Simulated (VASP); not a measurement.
Crystal: Cs2As.

```xyz
3
Lattice="0.0000 3.7920 3.7920 3.7920 0.0000 3.7920 3.7920 3.7920 0.0000" Properties=species:S:1:pos:R:3 pbc="T T T"
Cs    1.8960    1.8960    1.8960
Cs    5.6880    5.6880    5.6880
As    0.0000    0.0000    0.0000
```

* Program: VASP 6.6.1
* Task: relaxation of cell and atoms
* Functional: PBEsol
* Potentials or basis: VASP PAW PBE potentials, release 64 (Cs_sv, As)
* Cutoff: 500 eV
* k mesh: 4 × 4 × 4
* Occupations: fermi-dirac, width 0.0902 eV
* Spin: no spin polarisation

At the start: pressure 7.0 GPa; volume 36.35 Å³/atom.

Where does the relaxation end?

Over 5 steps the energy falls by 226.4 meV/atom and the volume is 50.17 Å³/atom (+38.0 %); space group Fm-3m (No. 225, to 0.1 Å) before and after.

The path:
| step | energy change (eV) | largest force (eV/Å) | pressure (GPa) | volume (Å³) |
| --- | --- | --- | --- | --- |
| 1 | 0.0000 | 0.0000 | 7.05 | 109.05 |
| 2 | -0.6269 | 0.0000 | 1.31 | 136.28 |
| 3 | -0.6734 | 0.0000 | 0.39 | 145.33 |
| 4 | -0.6791 | 0.0000 | 0.05 | 149.62 |
| 5 | -0.6792 | 0.0000 | -0.02 | 150.52 |

Final structure:
```
CELL_PARAMETERS angstrom
0.00000 4.22206 4.22206
4.22206 0.00000 4.22206
4.22206 4.22206 0.00000
ATOMIC_POSITIONS crystal
Cs 0.25000 0.25000 0.25000
Cs 0.75000 0.75000 0.75000
As 0.00000 0.00000 0.00000
```

Caveat: the volume moved by over 15 % at a fixed basis, so the end points are rough; the PAW data sets were made with another functional, which shifts forces and pressure a little.

Timing: the PBEsol cell relaxation behind this (3 atoms in its input) needed 5.1 min on one MPI rank of Intel Xeon 8481C. Command: `mpirun -np 1 vasp_std > vasp.out`. The host was shared, so the time is rough.
